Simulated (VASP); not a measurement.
AlN, 14 atoms in the cell. It takes space group P3m1 (No. 156, trigonal). Conventional cell: a = 3.117 Å, b = 3.117 Å, c = 17.741 Å, α = 90.00°, β = 90.00°, γ = 120.00°. Within 2.5 Å of Al (site symmetry 3m) lie 4 N at 1.90 to 1.91 Å. Within 2.5 Å of Al (site symmetry 3m) lie 4 N at 1.91 Å. Within 2.5 Å of Al (site symmetry 3m) lie 4 N at 1.91 Å. Within 2.5 Å of Al (site symmetry 3m) lie 4 N at 1.91 Å. Within 2.5 Å of Al (site symmetry 3m) lie 4 N at 1.90 to 1.91 Å. Within 2.5 Å of Al (site symmetry 3m) lie 4 N at 1.90 to 1.91 Å. Within 2.5 Å of Al (site symmetry 3m) lie 4 N at 1.90 to 1.91 Å. N (site symmetry 3m) has 4 Al at 1.91 Å within 2.5 Å. 

```yaml
Program: VASP 6.6.1
Task: single point
Functional: PBE
Potentials_or_basis: VASP PAW PBE potentials, release 64 (Al, N)
Cutoff: 520 eV
k_mesh: 12 × 12 × 2
Occupations: gaussian, width 0.02 eV
Spin: no spin polarisation
Dipole_correction: no
Further_INCAR_settings: ALGO = Normal; EDIFF = 1e-06; NBANDS = 41
```

Potentials or basis: VASP PAW PBE potentials, release 64 (Al, N).

Run with:

```sh
$ cat potpaw_PBE.64/Al/POTCAR potpaw_PBE.64/N/POTCAR > POTCAR
$ mpirun -np 1 vasp_std > vasp.out
```

Hardware: 1 thread of Intel(R) Xeon(R) Platinum 8559C (Emerald Rapids), on a shared host.

How long does it take, and how much memory?

Run time: 2.1 min on 1 thread of Intel(R) Xeon(R) Platinum 8559C (Emerald Rapids) (shared host), peak memory 0.35 GiB. Counts: scf iterations 13, k points 38.
